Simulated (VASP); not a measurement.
Runs of VASP 6.6.1 on Nb. The structure is that of space group Im-3m (No. 229), or close to it. The cells are those of the table. 

```tsv
task	level	potentials or basis	spin	cell	cutoff (eV)	gap on the mesh (eV)	pressure (GPa)	moment (μB)
electric field gradients	PBE	VASP PAW PBE potentials, release 64 (Nb_sv)	off	a = 2.904 Å, angles 109.5°, 1 atom	520	none	-6.5	-
electric field gradients	PBE	VASP PAW PBE potentials, release 64 (Nb_sv)	off	a = 2.885 Å, angles 109.5°, 1 atom	520	none	-3.5	-
single point	PBE	VASP PAW PBE potentials, release 64 (Nb_sv)	off	a = 2.866 Å, angles 109.5°, 1 atom	520	none	-0.3	-
electric field gradients	r2SCAN	VASP PAW PBE potentials, release 64 (Nb_sv)	off	a = 2.866 Å, angles 109.5°, 1 atom	520	none	(a)	-
electric field gradients	PBE	VASP PAW PBE potentials, release 64 (Nb_sv)	off	a = 2.866 Å, angles 109.5°, 1 atom	520	none	-0.3	-
relaxation of cell and atoms	PBE	VASP PAW PBE potentials, release 64 (Nb_sv)	off	relaxed from a = 2.813 Å, angles 109.5°, 1 atom	600	none	0.0	-
electric field gradients	LDA	VASP PAW LDA potentials, release 64 (Nb_sv)	off	a = 2.866 Å, angles 109.5°, 1 atom	520	none	-10.0	-
single point	PBE	VASP PAW PBE potentials, release 64 (Nb_sv)	off	a = 2.904 Å, angles 109.5°, 1 atom	520	none	-6.5	-
electric field gradients	PBE	VASP PAW PBE potentials, release 64 (Nb_sv)	non-collinear, zero start, SOC	a = 2.866 Å, angles 109.5°, 1 atom	520	-	-0.3	0.00
single point	PBE	VASP PAW PBE potentials, release 64 (Nb_sv)	non-collinear, zero start, SOC	a = 2.866 Å, angles 109.5°, 1 atom	520	-	-0.3	0.00
```

Alike in all rows: k mesh 16 × 16 × 16; smearing fermi-dirac 0.08 eV.

Question: Estimate the missing entries.

Answer: (a) -1.3.

Caveats: the PAW data sets were made with another functional, which shifts forces and pressure a little (some runs).

A k mesh can miss the band edges, and rows without SOC leave out spin-orbit coupling on Nb.

A gap of «none» marks levels without a gap at the run's occupations.

Timing: 10 timed runs behind this took 9.3 to 62 s of wall time each (median 12 s), on one MPI rank of Intel Xeon 6975P-C (Granite Rapids). Among them: PBE single point (2 runs), 9.3 to 11 s each; PBE cell relaxation, 30 s; PBE single point with spin-orbit coupling, 54 s. Launch command of the longest: `mpirun -np 1 vasp_ncl > vasp.out`. This isn't a like-for-like benchmark. The hosts were shared, so the times are rough.
